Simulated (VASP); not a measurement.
# Se (P3_121) in VASP: a series of runs

The runs below take Se through single point, with PBE.

Program: VASP 6.6.1. These are calculated values, not measurements. Logs are shortened: lines on timing, memory, paths and dates and some standing lists are left out, and cuts for length are marked.

## Step 1: The cell of the first run

Symmetry: P3_121, No. 152, trigonal system. The conventional cell has a = 4.520 Å, b = 4.520 Å, c = 5.045 Å, α = 90.00°, β = 90.00°, γ = 120.00°. Within 3.2 Å of Se (site symmetry 2) lie 2 Se at 2.40 Å.

## Step 2: Single point, PBE

The input, INCAR:

```
PREC = Accurate ; ENCUT = 500
EDIFF = 1E-6 ; ISMEAR = 0
SIGMA = 1.0 ; LREAL = False
LASPH = True ; NELM = 120
ALGO = Normal ; ISIF = 2
LWAVE = False ; LCHARG = True
GGA = PE ; LELF = True
LVHAR = True ; NBANDS = 16
GGA_COMPAT = False
```

The input, KPOINTS:

```
regular mesh
0
Gamma
  8 8 6
```

The input, POSCAR:

```
Se
1.0
    4.5203796332      0.0000000000      0.0000000000
   -2.2601898166      3.9147635971      0.0000000000
    0.0000000000      0.0000000000      5.0453124951
Se
3
Direct
    0.2189274285      0.0000000000      0.3333333333
    1.0000000000      0.2189274285      0.6666666667
    0.7810725715      0.7810725715      0.0000000000
```

Potentials or basis: VASP PAW PBE potentials, release 64 (Se).

Launch:

```bash
cat potpaw_PBE.64/Se/POTCAR > POTCAR
mpirun -np 1 vasp_std > vasp.out
```

OUTCAR:

```text
PREC = Accurate
   ENCUT = 500
   EDIFF = 1E-6
   ISMEAR = 0
   LREAL = False
   LASPH = True
   NELM = 120
   ISIF = 2
   GGA = PE

 ion  position               nearest neighbor table
   1  0.219  0.000  0.333-   3 2.40   2 2.40
   2  0.000  0.219  0.667-   3 2.40   1 2.40
   3  0.781  0.781  0.000-   2 2.40   1 2.40

  LATTYP: Found a hexagonal cell.
 ALAT       =     4.5203796332
 C/A-ratio  =     1.1161258355

  Lattice vectors:

 A1 = (   4.5203796332,   0.0000000000,   0.0000000000)
 A2 = (  -2.2601898166,   3.9147635971,   0.0000000000)
 A3 = (   0.0000000000,   0.0000000000,   5.0453124951)

Analysis of symmetry for initial positions (statically):
=====================================================================
 Subroutine PRICEL returns:
 Original cell was already a primitive cell.

 Routine SETGRP: Setting up the symmetry group for a
 hexagonal supercell.

 Subroutine GETGRP returns: Found  6 space group operations
 (whereof  2 operations were pure point group operations)
 out of a pool of 24 trial point group operations.

The static configuration has the point symmetry C_2 .
 The point group associated with its full space group is D_3 .

Analysis of symmetry for dynamics (positions and initial velocities):
=====================================================================
 Subroutine PRICEL returns:
 Original cell was already a primitive cell.

 Routine SETGRP: Setting up the symmetry group for a
 hexagonal supercell.

 Subroutine GETGRP returns: Found  6 space group operations
 (whereof  2 operations were pure point group operations)
 out of a pool of 24 trial point group operations.

The dynamic configuration has the point symmetry C_2 .
 The point group associated with its full space group is D_3 .

 Subroutine INISYM returns: Found  6 space group operations
 (whereof  2 operations are pure point group operations),
 and found     1 'primitive' translations

----------------------------------------------------------------------------------------

                                     Primitive cell

  volume of cell :      89.2829

  direct lattice vectors                    reciprocal lattice vectors
     4.520379633  0.000000000  0.000000000     0.221220358  0.127721633  0.000000000
    -2.260189817  3.914763597  0.000000000     0.000000000  0.255443266  0.000000000
     0.000000000  0.000000000  5.045312495     0.000000000  0.000000000  0.198203778

  length of vectors
     4.520379633  4.520379633  5.045312495     0.255443266  0.255443266  0.198203778

  position of ions in fractional coordinates (direct lattice)
     0.218927429  0.000000000  0.333333333
     0.000000000  0.218927429  0.666666667
     0.781072571  0.781072571  0.000000000

  ion indices of the primitive-cell ions
   primitive index   ion index
                 1           1
                 2           2
                 3           3

----------------------------------------------------------------------------------------

 KPOINTS: regular mesh

Automatic generation of k-mesh.
 Grid dimensions read from file:
 generate k-points for:    8    8    6

 Generating k-lattice:

  Cartesian coordinates                     Fractional coordinates (reciprocal lattice)
     0.027652545  0.015965204  0.000000000     0.125000000  0.000000000  0.000000000
     0.000000000  0.031930408  0.000000000     0.000000000  0.125000000  0.000000000
     0.000000000  0.000000000  0.033033963     0.000000000  0.000000000  0.166666667

  Length of vectors
     0.031930408  0.031930408  0.033033963

  Shift w.r.t. Gamma in fractional coordinates (k-lattice)
     0.000000000  0.000000000  0.000000000

 Subroutine IBZKPT returns following result:
 ===========================================

 Found     50 irreducible k-points:

 Following reciprocal coordinates:
            Coordinates               Weight
  0.000000  0.000000  0.000000      1.000000
  0.125000  0.000000  0.000000      6.000000
  0.250000  0.000000  0.000000      6.000000
  0.375000  0.000000  0.000000      6.000000
  0.500000  0.000000  0.000000      3.000000
  0.125000  0.125000  0.000000      6.000000
[... 16 lines left out ...]
 -0.125000  0.500000  0.166667     12.000000
  0.250000  0.250000  0.166667     12.000000
 [... further k-points ...]
   k-points           NKPTS =     50   k-points in BZ     NKDIM =     50   number of bands    NBANDS=     16
   number of dos      NEDOS =    301   number of ions     NIONS =      3
   total plane-waves  NPLWV =  51840
   dimension x,y,z NGX =    36 NGY =   36 NGZ =   40
   dimension x,y,z NGXF=    72 NGYF=   72 NGZF=   80
   ions per type =               3
   NGX,Y,Z   is equivalent  to a cutoff of  13.24, 13.24, 13.18 a.u.
   NGXF,Y,Z  is equivalent  to a cutoff of  26.48, 26.48, 26.36 a.u.
 SYSTEM =  unknown system
   PREC   = accura    normal or accurate (medium, high low for compatibility)
   ISTART =      0    job   : 0-new  1-cont  2-samecut
   ICHARG =      2    charge: 1-file 2-atom 10-const
   ISPIN  =      1    spin polarized calculation?
   LNONCOLLINEAR =      F non collinear calculations
   LSORBIT =      F    spin-orbit coupling
   LASPH  =      T    aspherical Exc in radial PAW
   ENCUT  =  500.0 eV  36.75 Ry    6.06 a.u.   8.24  8.24  9.20*2*pi/ulx,y,z
   NELM   =    120;   NELMIN=  2; NELMDL= -5     # of ELM steps
   EDIFF  = 0.1E-05   stopping-criterion for ELM
   LREAL  =      F    real-space projection
   EDIFFG = 0.1E-04   stopping-criterion for IOM
   NSW    =      0    number of steps for IOM
   IBRION =     -1    ionic relax: 0-MD 1-quasi-New 2-CG
   NFREE  =      0    steps in history (QN), initial steepest desc. (CG)
   ISIF   =      2    stress and relaxation
   ISYM   =      2    0-nonsym 1-usesym 2-fastsym
   POTIM  = 0.5000    time-step for ionic-motion
   TEBEG  =    0.0;   TEEND  =   0.0 temperature during run
   PSTRESS=    0.0 pullay stress
   NELECT =      18.0000    total number of electrons
   NUPDOWN=      -1.0000    fix difference up-down
   EMIN   =  10.00;   EMAX   =-10.00  energy-range for DOS
   EFERMI =   0.00;   METHOD = LEGACY
   ISMEAR =     0;   SIGMA  =   1.00  broadening in eV -4-tet -1-fermi 0-gaus
   EFERMI_NEDOS =   21; number of points for ismear=-14 and -15
   IALGO  =     38    algorithm
   IMIX   =      4    mixing-type and parameters
     AMIX     =   0.40;   BMIX     =  1.00
     AMIX_MAG =   1.60;   BMIX_MAG =  1.00
  volume/ion in A,a.u.               =      29.76       200.84
  Fermi-wavevector in a.u.,A,eV,Ry     =   0.959937  1.814018 12.537489  0.921479
  Thomas-Fermi vector in A             =   2.089177
   LORBIT       =      0    0 simple, 1 ext, 2 COOP (PROOUT), +10 PAW based schemes
   GGA     = PE    functional components
   LHFCALC =     F    Hartree Fock is set to
   AEXX    =    0.0000 exact exchange contribution
   IVDW    =     0    specifies the selected vdW correction
   LEPSILON=     F    determine dielectric tensor
   LRPA    =     F    only Hartree local field effects (RPA)
 non-spin polarized calculation
 Gauss-broadening in eV      SIGMA  =   1.00
  energy-cutoff  :      500.00
  volume of cell :       89.28
 maximum number of plane-waves:      2288
 NGX is ok and might be reduce to    36

 number of electron      18.0000001 magnetization

 Free energy of the ion-electron system (eV)
  ---------------------------------------------------
  ext. energy  EPLUGINS =         0.00000000
  ---------------------------------------------------
  free energy    TOTEN  =       -10.59304127 eV

  energy without entropy =      -10.22447392  energy(sigma->0) =      -10.40875759

 E-fermi :   2.4104     XC(G=0):  -8.4366

 val. band max:        1.8319011337   @ k =   0.5000   0.0000   0.5000
 cond. band min:       2.9797585153   @ k =   0.3750   0.2500   0.5000
 fundamental gap:      1.1478573816
 Fermi energy:         2.4103967433

 k-point     1 :       0.0000    0.0000    0.0000
  band No.  band energies     occupation
      1     -13.5304      2.00000
      2      -9.7187      2.00000
      3      -9.7187      2.00000
      4      -1.8813      2.00000
      5      -1.8813      2.00000
      6      -1.5805      2.00000
[... 8 lines left out ...]
     15       8.4856      0.00000
     16      10.2746      0.00000

 k-point     2 :       0.1250    0.0000    0.0000
  band No.  band energies     occupation
      1     -13.4835      2.00000
      2      -9.7640      2.00000
      3      -9.7165      2.00000
      4      -2.2024      2.00000
      5      -2.0264      2.00000
      6      -1.4799      2.00000
[... 8 lines left out ...]
     15       8.8337      0.00000
     16      10.2346      0.00000

 k-point     3 :       0.2500    0.0000    0.0000
  band No.  band energies     occupation
      1     -13.3631      2.00000
      2      -9.8870      2.00000
      3      -9.7108      2.00000
      4      -2.6144      2.00000
      5      -2.2769      2.00000
      6      -1.4413      2.00000
[... 8 lines left out ...]
     15       9.7120      0.00000
     16      10.6115      0.00000

 k-point     4 :       0.3750    0.0000    0.0000
  band No.  band energies     occupation
      1     -13.2298      2.00000
      2     -10.0313      2.00000
      3      -9.7047      2.00000
      4      -2.8395      2.00000
      5      -2.4727      2.00000
      6      -1.3738      2.00000
[... 8 lines left out ...]
     15      10.6398      0.00000
     16      11.4301      0.00000
[... 324 lines left out ...]
 k-point    22 :       0.3750    0.1250    0.1667
  band No.  band energies     occupation
      1     -13.0567      2.00000
      2     -10.7027      2.00000
      3      -9.1947      2.00000
      4      -2.8980      2.00000
      5      -2.7731      2.00000
      6      -1.2676      2.00000
[... 8 lines left out ...]
     15      10.3918      0.00000
     16      11.1644      0.00000

 k-point    23 :      -0.1250    0.5000    0.1667
  band No.  band energies     occupation
      1     -13.0559      2.00000
      2     -10.7116      2.00000
      3      -9.1796      2.00000
      4      -2.9457      2.00000
      5      -2.7903      2.00000
      6      -1.3655      2.00000
[... 8 lines left out ...]
     15      10.7668      0.00000
     16      11.3867      0.00000

 k-point    24 :       0.2500    0.2500    0.1667
  band No.  band energies     occupation
      1     -13.0574      2.00000
      2     -10.7014      2.00000
      3      -9.1928      2.00000
      4      -2.9577      2.00000
      5      -2.7481      2.00000
      6      -1.2310      2.00000
[... 8 lines left out ...]
     15      10.3608      0.00000
     16      11.2396      0.00000

 [... further k-points ...]

------------------------ aborting loop because EDIFF is reached ----------------------------------------

  FORCE on cell =-STRESS in cart. coord.  units (eV):
  Direction    XX          YY          ZZ          XY          YZ          ZX
  --------------------------------------------------------------------------------------
  -------------------------------------------------------------------------------------
  Total        0.1287579      0.1287579      0.7047221      0.0000000      0.0000000      0.0000000
  in kB        2.3105523      2.3105523     12.6461974      0.0000000      0.0000000      0.0000000
  external PRESSURE =       5.7557673 kB  Pullay stress =       0.0000000 kB

 VOLUME and BASIS-vectors are now :
 -----------------------------------------------------------------------------
  energy-cutoff  :      500.00
  volume of cell :       89.28
      direct lattice vectors                 reciprocal lattice vectors
     4.520379633  0.000000000  0.000000000     0.221220358  0.127721633  0.000000000
    -2.260189817  3.914763597  0.000000000     0.000000000  0.255443266  0.000000000
     0.000000000  0.000000000  5.045312495     0.000000000  0.000000000  0.198203778

 POSITION                                       TOTAL-FORCE (eV/Angst)
 -----------------------------------------------------------------------------------
      0.98964      0.00000      1.68177         0.102515     -0.000000      0.000000
     -0.49482      0.85705      3.36354        -0.051258      0.088781     -0.000000
      1.76537      3.05771      0.00000        -0.051258     -0.088781     -0.000000
 -----------------------------------------------------------------------------------
    total drift:                                0.000000      0.000001     -0.000000

  FREE ENERGIE OF THE ION-ELECTRON SYSTEM (eV)
  ---------------------------------------------------
  free  energy   TOTEN  =       -10.5930412692 eV

  energy  without entropy=      -10.2244739178  energy(sigma->0) =      -10.40875759
```

Run time: 53 s. Hardware: 1 thread of Intel Xeon 8481C, shared host; peak memory 0.23 GiB.

Results:

| Property | Result |
| --- | --- |
| Free energy | -10.5930 eV |
| Pressure | 0.6 GPa |
| Largest force | 0.103 eV/Å |
| Band gap on the k mesh | 1.15 eV (least direct gap 1.24 eV) |

Forces on the atoms (eV/Å):
```
Se   0.103  0.000  0.000
Se  -0.051  0.089  0.000
Se  -0.051 -0.089  0.000
```

Stress tensor (GPa, compression positive):
```
0.23 0.00 0.00
0.00 0.23 0.00
0.00 0.00 1.26
```

Levels at points of the mesh, in eV from the valence-band top:
```
           k point  band 6  band 7  band 8  band 9  band 10  band 11  band 12  band 13
(0.00, 0.00, 0.00)   -3.41   -1.85   -1.85   -0.32     1.94     1.94     2.30     5.89
(0.50, 0.00, 0.00)   -3.08   -2.59   -1.69   -0.87     2.01     2.43     3.85     5.65
(0.00, 0.00, 0.50)   -3.21   -1.33   -1.33   -0.95     1.36     1.39     1.39     6.51
(0.50, 0.00, 0.50)   -3.95   -1.58   -1.12    0.00     1.56     2.65     2.94     6.34
```

Caveat: so wide a smearing shifts energies and pressures.

## Step 3: Single point, PBE

The input, INCAR:

```
ALGO = Normal ; EDIFF = 1E-6
ENCUT = 500 ; GGA = PE
GGA_COMPAT = F ; ISIF = 2
ISMEAR = 1 ; LASPH = T
LCHARG = F ; LREAL = F
LWAVE = F ; NBANDS = 16
NELM = 120 ; PREC = Accurate
SIGMA = 0.01
```

The input, KPOINTS:

```
k-points
0
Gamma
  8 8 6
```

POSCAR is that of step 2.

Potentials or basis: VASP PAW PBE potentials, release 64 (Se).

Launch:

```bash
cat potpaw_PBE.64/Se/POTCAR > POTCAR
mpirun -np 1 vasp_std > vasp.out
```

Wall time 58 s (1 thread of Intel Xeon 8481C, shared host); peak memory 0.23 GiB.

The run converged. Its results:

- Free energy: -10.5107 eV
- Pressure: 0.1 GPa
- Largest force: 0.023 eV/Å
- Band gap on the k mesh: 1.13 eV (least direct gap 1.22 eV)

Forces on the atoms (eV/Å):
```
Se   0.023  0.000  0.000
Se  -0.012  0.020  0.000
Se  -0.012 -0.020  0.000
```

Levels at points of the mesh, in eV from the valence-band top:
```tsv
k point	band 6	band 7	band 8	band 9	band 10	band 11	band 12	band 13
(0.00, 0.00, 0.00)	-3.42	-1.85	-1.85	-0.31	1.93	1.93	2.30	5.89
(0.50, 0.00, 0.00)	-3.09	-2.59	-1.69	-0.87	2.00	2.42	3.85	5.65
(0.00, 0.00, 0.50)	-3.22	-1.32	-1.32	-0.95	1.34	1.38	1.38	6.51
(0.50, 0.00, 0.50)	-3.96	-1.58	-1.13	0.00	1.54	2.64	2.93	6.33
```

A k mesh can miss the band edges.

## Step 4: Single point, PBE

The input, INCAR:

```
SYSTEM = Se
PREC = Accurate
ENCUT = 500
EDIFF = 1E-6
ISMEAR = -1
SIGMA = 0.01
LREAL = .FALSE.
LASPH = .TRUE.
NELM = 120
ALGO = Normal
ISIF = 2
LWAVE = .FALSE.
LCHARG = .FALSE.
GGA = PE
NBANDS = 16
GGA_COMPAT = .FALSE.
```

The input, KPOINTS:

```
Automatic mesh
0
G
  8 8 6
  0 0 0
```

POSCAR is that of step 3.

Launch:

```bash
cat potpaw_PBE.64/Se/POTCAR > POTCAR
mpirun -np 1 vasp_std > vasp.out
```

Wall time 61 s (1 thread of Intel Xeon 8481C, shared host); peak memory 0.23 GiB.

Results (log left out):

```
Free energy            : -10.5107 eV
Pressure               : 0.1 GPa
Largest force          : 0.023 eV/Å
Band gap on the k mesh : 1.13 eV (least direct gap 1.22 eV)
```

Forces in eV/Å, atoms in the order of the input:
```
Se   0.023  0.000  0.000
Se  -0.012  0.020  0.000
Se  -0.012 -0.020  0.000
```

Levels at points of the mesh, in eV from the valence-band top:
| k point | band 6 | band 7 | band 8 | band 9 | band 10 | band 11 | band 12 | band 13 |
| --- | --- | --- | --- | --- | --- | --- | --- | --- |
| (0.00, 0.00, 0.00) | -3.42 | -1.85 | -1.85 | -0.31 | 1.93 | 1.93 | 2.30 | 5.89 |
| (0.50, 0.00, 0.00) | -3.09 | -2.59 | -1.69 | -0.87 | 2.00 | 2.42 | 3.85 | 5.65 |
| (0.00, 0.00, 0.50) | -3.22 | -1.32 | -1.32 | -0.95 | 1.34 | 1.38 | 1.38 | 6.51 |
| (0.50, 0.00, 0.50) | -3.96 | -1.58 | -1.13 | 0.00 | 1.54 | 2.64 | 2.93 | 6.33 |

A k mesh can miss the band edges.

(Continued in part 2 of 2.)
